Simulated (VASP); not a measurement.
# WSe2 (Cm) in VASP: a series of runs, part 2 of 2

VASP 6.6.1. The steps go on from the part before.

## 4. Single point, PBEsol+U

Input file INCAR:

```
SYSTEM = WSe2
ALGO     = Normal         ! electronic algorithm
EDIFF    = 1E-7           ! SCF threshold, eV
ENCUT    = 520            ! plane-wave cutoff, eV
GGA      = PS             ! functional
ISIF     = 2              ! what is computed and relaxed
ISMEAR   = 0              ! smearing method
LASPH    = .True.         ! aspherical terms in the spheres
LCHARG   = .False.        ! write CHGCAR
LDAU     = .True.         ! DFT+U
LDAUJ    = 0 0          
LDAUL    = 2 -1           ! shell
LDAUPRINT= 1            
LDAUTYPE = 2            
LDAUU    = 3 0            ! U, eV
LMAXMIX  = 4              ! l up to which the mixer works
LREAL    = .False.        ! projectors in reciprocal space
LWAVE    = .False.        ! write WAVECAR
NBANDS   = 35             ! bands
NELM     = 150            ! most SCF steps
PREC     = Accurate       ! precision mode
SIGMA    = 0.05           ! smearing width, eV
```

Input file KPOINTS:

```
k-points
0
Gamma
  9 9 2
  0 0 0
```

Input file POSCAR:

```
WSe2
1.0
   -3.2711504052      0.0000000000      0.0000000000
   -1.6355752026     -2.8328993505      0.0000000000
   -2.4533628039     -1.4164496753     13.2206689562
W Se
2 4
Direct
    0.0516833333      0.0516833333      0.5633000000
    0.6350166667      0.6350166667      0.0633000000
   -0.1350097572     -0.1350097572      0.9366861811
    0.4483235761      0.4483235761      0.4366861811
    0.2383764239      0.2383764239      0.1899138189
    0.3217097572      0.3217097572      0.6899138189
```

Potentials or basis: VASP PAW PBE potentials, release 64 (W_sv, Se).

Run with:

```
cat potpaw_PBE.64/W_sv/POTCAR potpaw_PBE.64/Se/POTCAR > POTCAR
mpirun -np 1 vasp_std > vasp.out
```

OUTCAR:

```text
SYSTEM = WSe2
   EDIFF = 1E-7
   ENCUT = 520
   GGA = PS
   ISIF = 2
   ISMEAR = 0
   LASPH = .True.
   LREAL = .False.
   NELM = 150
   PREC = Accurate

 ion  position               nearest neighbor table
   1  0.052  0.052  0.563-   6 2.52   4 2.52   6 2.52   4 2.52   4 2.52   6 2.52
   2  0.635  0.635  0.063-   3 1.92   5 2.52   5 2.52   5 2.52   3 3.01   3 3.01
   3  0.865  0.865  0.937-   2 1.92   2 3.01   2 3.01
   4  0.448  0.448  0.437-   1 2.52   1 2.52   1 2.52
   5  0.238  0.238  0.190-   2 2.52   2 2.52   2 2.52
   6  0.322  0.322  0.690-   1 2.52   1 2.52   1 2.52

  LATTYP: Found a face centered orthorhombic cell.
 ALAT       =     3.2711504052
 B/A-ratio  =     1.7320508076
 C/A-ratio  =     8.0831923443

  Lattice vectors:

 A1 = (  -2.4533628039,  -1.4164496753,  13.2206689562)
 A2 = (  -0.8177876013,   1.4164496752,  13.2206689562)
 A3 = (  -3.2711504052,   0.0000000000,   0.0000000000)

Analysis of symmetry for initial positions (statically):
=====================================================================
 Subroutine PRICEL returns:
 Original cell was already a primitive cell.

 Routine SETGRP: Setting up the symmetry group for a
 face centered orthorhombic supercell.

 Subroutine GETGRP returns: Found  2 space group operations
 (whereof  2 operations were pure point group operations)
 out of a pool of  8 trial point group operations.

The static configuration has the point symmetry C_1h.

Analysis of symmetry for dynamics (positions and initial velocities):
=====================================================================
 Subroutine PRICEL returns:
 Original cell was already a primitive cell.

 Routine SETGRP: Setting up the symmetry group for a
 face centered orthorhombic supercell.

 Subroutine GETGRP returns: Found  2 space group operations
 (whereof  2 operations were pure point group operations)
 out of a pool of  8 trial point group operations.

The dynamic configuration has the point symmetry C_1h.

 Subroutine INISYM returns: Found  2 space group operations
 (whereof  2 operations are pure point group operations),
 and found     1 'primitive' translations

----------------------------------------------------------------------------------------

                                     Primitive cell

[... 186 lines left out ...]
  o =  0.3310  v = -0.1046  0.4963 -0.0116  0.8596 -0.0604  0.0000  0.0000  0.0000  0.0000  0.0000      0.0000  0.0000  0.0000  0.0000  0.0000  0.0000  0.0000  0.0000  0.0000  0.0000
  o =  0.3310  v =  0.0000  0.0000  0.0000  0.0000  0.0000 -0.1046  0.4963 -0.0116  0.8596 -0.0604      0.0000  0.0000  0.0000  0.0000  0.0000  0.0000  0.0000  0.0000  0.0000  0.0000
  o =  0.3352  v =  0.0000  0.0000  0.0000  0.0000  0.0000  0.8596  0.0605  0.0163  0.1047  0.4963      0.0000  0.0000  0.0000  0.0000  0.0000  0.0000  0.0000  0.0000  0.0000  0.0000
  o =  0.3352  v =  0.8596  0.0605  0.0163  0.1047  0.4963  0.0000  0.0000  0.0000  0.0000  0.0000      0.0000  0.0000  0.0000  0.0000  0.0000  0.0000  0.0000  0.0000  0.0000  0.0000
  o =  0.3357  v =  0.0000  0.0000  0.0000  0.0000  0.0000  0.4988 -0.0593 -0.0000  0.0342 -0.8640      0.0000  0.0000  0.0000  0.0000  0.0000  0.0000  0.0000  0.0000  0.0000  0.0000
  o =  0.3357  v =  0.4988 -0.0593 -0.0000  0.0342 -0.8640  0.0000  0.0000  0.0000  0.0000  0.0000      0.0000  0.0000  0.0000  0.0000  0.0000  0.0000  0.0000  0.0000  0.0000  0.0000
  o =  0.3551  v =  0.0000  0.0000  0.0000  0.0000  0.0000 -0.0152  0.0048  0.9998  0.0082 -0.0088      0.0000  0.0000  0.0000  0.0000  0.0000  0.0000  0.0000  0.0000  0.0000  0.0000
  o =  0.3551  v = -0.0152  0.0048  0.9998  0.0082 -0.0088  0.0000  0.0000  0.0000  0.0000  0.0000      0.0000  0.0000  0.0000  0.0000  0.0000  0.0000  0.0000  0.0000  0.0000  0.0000

atom =   2  type =  1  l = 2

 onsite density matrix

spin component  1

  0.3737 -0.0060  0.0523 -0.0210  0.0522
 -0.0060  0.3741  0.0244  0.0490 -0.0141
  0.0523  0.0244  0.3921  0.0423  0.0302
 -0.0210  0.0490  0.0423  0.4308 -0.0060
  0.0522 -0.0141  0.0302 -0.0060  0.3134

spin component  2

  0.3737 -0.0060  0.0523 -0.0210  0.0522
 -0.0060  0.3741  0.0244  0.0490 -0.0141
  0.0523  0.0244  0.3921  0.0423  0.0302
 -0.0210  0.0490  0.0423  0.4308 -0.0060
  0.0522 -0.0141  0.0302 -0.0060  0.3134

 occupancies and eigenvectors

  o =  0.2815  v = -0.4933  0.1415  0.0000 -0.0817  0.8544  0.0000  0.0000  0.0000  0.0000  0.0000      0.0000  0.0000  0.0000  0.0000  0.0000  0.0000  0.0000  0.0000  0.0000  0.0000
  o =  0.2815  v =  0.0000  0.0000  0.0000  0.0000  0.0000 -0.4933  0.1415  0.0000 -0.0817  0.8544      0.0000  0.0000  0.0000  0.0000  0.0000  0.0000  0.0000  0.0000  0.0000  0.0000
  o =  0.3176  v = -0.5210 -0.1758  0.7172 -0.3044 -0.3008  0.0000  0.0000  0.0000  0.0000  0.0000      0.0000  0.0000  0.0000  0.0000  0.0000  0.0000  0.0000  0.0000  0.0000  0.0000
  o =  0.3176  v =  0.0000  0.0000  0.0000  0.0000  0.0000 -0.5210 -0.1758  0.7172 -0.3044 -0.3008      0.0000  0.0000  0.0000  0.0000  0.0000  0.0000  0.0000  0.0000  0.0000  0.0000
  o =  0.3476  v =  0.0817  0.8544 -0.0000 -0.4933 -0.1415  0.0000  0.0000  0.0000  0.0000  0.0000      0.0000  0.0000  0.0000  0.0000  0.0000  0.0000  0.0000  0.0000  0.0000  0.0000
  o =  0.3476  v =  0.0000  0.0000  0.0000  0.0000  0.0000  0.0817  0.8544 -0.0000 -0.4933 -0.1415      0.0000  0.0000  0.0000  0.0000  0.0000  0.0000  0.0000  0.0000  0.0000  0.0000
  o =  0.4517  v =  0.0000  0.0000  0.0000  0.0000  0.0000  0.6815 -0.2076  0.4565 -0.3596  0.3934      0.0000  0.0000  0.0000  0.0000  0.0000  0.0000  0.0000  0.0000  0.0000  0.0000
  o =  0.4517  v =  0.6815 -0.2076  0.4565 -0.3596  0.3934  0.0000  0.0000  0.0000  0.0000  0.0000      0.0000  0.0000  0.0000  0.0000  0.0000  0.0000  0.0000  0.0000  0.0000  0.0000
  o =  0.4857  v = -0.1189 -0.4195 -0.5264 -0.7266 -0.0687  0.0000  0.0000  0.0000  0.0000  0.0000      0.0000  0.0000  0.0000  0.0000  0.0000  0.0000  0.0000  0.0000  0.0000  0.0000
  o =  0.4857  v =  0.0000  0.0000  0.0000  0.0000  0.0000 -0.1189 -0.4195 -0.5264 -0.7266 -0.0687      0.0000  0.0000  0.0000  0.0000  0.0000  0.0000  0.0000  0.0000  0.0000  0.0000

 number of electron      52.0000000 magnetization

 Free energy of the ion-electron system (eV)
  ---------------------------------------------------
  ext. energy  EPLUGINS =         0.00000000
  ---------------------------------------------------
  free energy    TOTEN  =       -34.68674814 eV

  energy without entropy =      -34.68519314  energy(sigma->0) =      -34.68597064

 E-fermi :   6.9411     XC(G=0): -10.8141

 val. band max:        6.9289331072   @ k =  -0.2222   0.2222   0.5000
 cond. band min:       6.9910609190   @ k =  -0.2222   0.1111   0.5000
 fundamental gap:      0.0621278118
 Fermi energy:         6.9411054697

 k-point     1 :       0.0000    0.0000    0.0000
  band No.  band energies     occupation
      1     -68.5937      2.00000
      2     -68.1045      2.00000
      3     -33.1443      2.00000
      4     -32.8263      2.00000
      5     -32.6896      2.00000
      6     -32.6884      2.00000
[... 901 lines left out ...]
     34      10.4654      0.00000
     35      10.6348      0.00000

 [... further k-points ...]

------------------------ aborting loop because EDIFF is reached ----------------------------------------

  FORCE on cell =-STRESS in cart. coord.  units (eV):
  Direction    XX          YY          ZZ          XY          YZ          ZX
  --------------------------------------------------------------------------------------
  -------------------------------------------------------------------------------------
  Total        9.3357794      3.5987713     29.6728072      4.9683947      8.5079166     14.7361421
  in kB      122.0888698     47.0630150    388.0468202     64.9742961    111.2624759    192.7122379
  external PRESSURE =     185.7329017 kB  Pullay stress =       0.0000000 kB

 VOLUME and BASIS-vectors are now :
 -----------------------------------------------------------------------------
  energy-cutoff  :      520.00
  volume of cell :      122.51
      direct lattice vectors                 reciprocal lattice vectors
    -3.271150405  0.000000000  0.000000000    -0.305702849  0.176497622 -0.037819569
    -1.635575203 -2.832899350  0.000000000     0.000000000 -0.352995245 -0.037819569
    -2.453362804 -1.416449675 13.220668956     0.000000000  0.000000000  0.075639138

 POSITION                                       TOTAL-FORCE (eV/Angst)
 -----------------------------------------------------------------------------------
     -1.63558     -0.94430      7.44720        -0.007413     -0.004280     -0.004376
     -3.27115     -1.88860      0.83687         7.153939      4.130329     16.290489
     -6.54230     -3.77720     12.38362        -7.931051     -4.578994    -16.724125
     -3.27115     -1.88860      5.77328         0.000396      0.000229     -0.353322
     -1.63558     -0.94430      2.51079         0.797031      0.460166      0.452722
     -3.27115     -1.88860      9.12112        -0.012902     -0.007449      0.338611
 -----------------------------------------------------------------------------------
    total drift:                               -0.000009     -0.000005      0.000021

  FREE ENERGIE OF THE ION-ELECTRON SYSTEM (eV)
  ---------------------------------------------------
  free  energy   TOTEN  =       -34.6867481354 eV

  energy  without entropy=      -34.6851931429  energy(sigma->0) =      -34.68597064
```

It took 3 min on 1 thread of Intel Xeon Platinum 8488C (Sapphire Rapids), shared host; peak memory 0.35 GiB.

Results:

- Free energy: -34.6867 eV
- Pressure: 18.6 GPa
- Largest force: 19.067 eV/Å
- Band gap on the k mesh: 0.02 eV (least direct gap 0.31 eV)

Forces on the atoms (eV/Å):
```
W    -0.007  -0.004  -0.004
W     7.154   4.130  16.290
Se   -7.931  -4.579 -16.724
Se    0.000   0.000  -0.353
Se    0.797   0.460   0.453
Se   -0.013  -0.007   0.339
```

Eigenvalues of the final occupation matrices:
| site | spin | trace | eigenvalues |
| --- | --- | --- | --- |
| site 1 d | 1 | 1.69 | 0.33 0.33 0.34 0.34 0.36 |
| site 1 d | 2 | 1.69 | 0.33 0.33 0.34 0.34 0.36 |
| site 2 d | 1 | 1.88 | 0.28 0.32 0.35 0.45 0.49 |
| site 2 d | 2 | 1.88 | 0.28 0.32 0.35 0.45 0.49 |

Caveat: the stress differs along the axes, from 5 to 39 GPa; the smearing spreads over this small gap; the PAW data sets were made with another functional, which shifts forces and pressure a little; spin-orbit coupling is left out, which moves the levels of the heavy elements; this functional lacks dispersion, which binds layers or chains, so the pressure and a relaxed spacing across them are unreliable.

## 5. Overview

```csv
level,U,cell,gap on the mesh (eV),pressure (GPa),largest force (eV/Å)
PBEsol,-,"a = 3.271, b = 3.271, c = 13.430 Å, angles 81.2, 81.2, 60.0°, 6 atoms",none,4.7,5.65
PBEsol,-,"a = 3.271, b = 3.271, c = 14.204 Å, angles 71.5, 71.5, 60.0°, 6 atoms",1.10,4.1,6.28
PBEsol+U,W d U = 3.0 eV,"a = 3.271, b = 3.271, c = 13.521 Å, angles 79.5, 79.5, 60.0°, 6 atoms",0.02,18.6,19.07
```

Alike in all rows: task single point; potentials or basis VASP PAW PBE potentials, release 64 (W_sv, Se); no spin polarisation; k mesh 9 × 9 × 2; cutoff (eV) 520; smearing gaussian 0.05 eV.

Caveats: the PAW data sets were made with another functional, which shifts forces and pressure a little; spin-orbit coupling is left out, which moves the levels of the heavy elements; this functional lacks dispersion, which binds layers or chains, so the pressure and a relaxed spacing across them are unreliable; the stress differs along the axes, from 0 to 9 GPa (at least some runs); the stress differs along the axes, from 1 to 8 GPa (at least some runs); the stress differs along the axes, from 5 to 39 GPa (at least some runs); the smearing spreads over this small gap (at least some runs).

Total energies depend on the potentials used, so only differences within one code and one set of settings carry meaning.

The gap in the log of VASP goes by the Fermi energy; the results here count the filled bands.